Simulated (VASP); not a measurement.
## CsCl: single point with HSE06

The system is CsCl.

```
CELL_PARAMETERS angstrom
0.00000 3.90564 3.90564
3.90564 0.00000 3.90564
3.90564 3.90564 0.00000
ATOMIC_POSITIONS crystal
Cs 0.00000 0.00000 0.00000
Cl 0.25000 0.25000 0.25000
```

| Property | Result |
| --- | --- |
| Program | VASP 6.6.1 |
| Task | single point |
| Functional | HSE06 |
| Potentials or basis | VASP PAW PBE potentials, release 64 (Cs_sv, Cl) |
| Cutoff | 400 eV |
| k mesh | 4 × 4 × 4 |
| Occupations | gaussian, width 0.01 eV |
| Spin | no spin polarisation |
| Dipole correction | no |
| Grid for exact exchange (PRECFOCK) | Normal |
| Further INCAR settings | ALGO = Normal; EDIFF = 1e-06; NBANDS = 15 |
| Share of exact exchange | 0.25 |
| Screening parameter | 0.2079 1/Å |

- Pressure: -0.1 GPa
- Band gap on the k mesh: 5.51 eV (least direct gap 5.75 eV)

Levels at points of the mesh, in eV from the valence-band top:
| k point | band 5 | band 6 | band 7 | band 8 | band 9 | band 10 | band 11 | band 12 |
| --- | --- | --- | --- | --- | --- | --- | --- | --- |
| (0.00, 0.00, 0.00) | -6.16 | -0.24 | -0.24 | -0.24 | 5.51 | 9.10 | 9.10 | 9.79 |
| (0.50, 0.00, 0.00) | -6.19 | -0.20 | -0.14 | -0.14 | 7.29 | 8.00 | 8.77 | 8.77 |
| (0.50, 0.50, 0.00) | -6.10 | -0.38 | 0.00 | 0.00 | 7.18 | 7.48 | 10.14 | 10.14 |

It took 15 min on 1 thread of Intel Xeon 8259CL, with other jobs on the host, peak memory 0.32 GiB.

Caveat: the structure was generated, so it needn't be the stable form of CsCl; the PAW data sets were made with another functional, which shifts forces and pressure a little; spin-orbit coupling is left out, which moves the levels of the heavy elements. A k mesh can miss the band edges.
